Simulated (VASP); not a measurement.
Write the native input for VASP 6.6.1 that does the following.

```
Task                   : single point
Functional             : PBE
Potentials or basis    : VASP PAW PBE potentials, release 64 (N, B, As)
Cutoff                 : 600 eV
k mesh                 : 6 × 6 × 4
Occupations            : fermi-dirac, width 0.02 eV
Spin                   : non-collinear spin, zero start, spin-orbit coupling
Starting moments       : [[0.0, 0.0, 0.0], [0.0, 0.0, 0.0], [0.0, 0.0, 0.0], [0.0, 0.0, 0.0]] μB
Dipole correction      : no
Further INCAR settings : ALGO = Normal; EDIFF = 1e-06; NBANDS = 30
```

The structure of B2AsN lies in POSCAR:

```
B2AsN
1.0
    2.9886495489      0.0000000000      0.0000000000
    0.0000000000      2.9886495489      0.0000000000
    0.0000000000      0.0000000000      4.2744726806
N B As
1 2 1
Direct
    0.0000000000      0.0000000000      0.0000000000
    0.0000000000      0.5000000000      0.8013540275
    0.5000000000      0.0000000000      0.1986459725
    0.5000000000      0.5000000000      0.5000000000
```

One way to write it, as run:

INCAR

```
SYSTEM = B2AsN
  PREC = Accurate
  ENCUT = 600
  EDIFF = 1E-6
  ISMEAR = -1
  SIGMA = 0.02
  LREAL = .False.
  LASPH = .True.
  NELM = 200
  ALGO = Normal
  ISIF = 2
  LWAVE = .False.
  LCHARG = .False.
  MAGMOM = 0 0 0 0 0 0 0 0 0 0 0 0
  LORBIT = 11
  LSORBIT = .True.
  GGA_COMPAT = .False.
  LORBMOM = .True.
  GGA = PE
  NBANDS = 30
```

KPOINTS

```
regular mesh
0
Gamma
  6 6 4
  0 0 0
```

Potentials or basis: VASP PAW PBE potentials, release 64 (N, B, As).

The run is started by

```sh
$ cat potpaw_PBE.64/N/POTCAR potpaw_PBE.64/B/POTCAR potpaw_PBE.64/As/POTCAR > POTCAR
$ mpirun -np 1 vasp_ncl > vasp.out
```

It gave:

```
Pressure                                              : 3.5 GPa
Largest force                                         : 0.390 eV/Å
Net moment                                            : 0.00 μB per cell
Valence electrons inside the program's atomic spheres : N 3.68; B 1.83; As 3.16
```

Caveat: the k points lie up to 0.37 Å⁻¹ apart.

It took 80 s on 1 thread of Intel(R) Xeon(R) Processor (Emerald Rapids), on a shared host, peak memory 0.28 GiB.
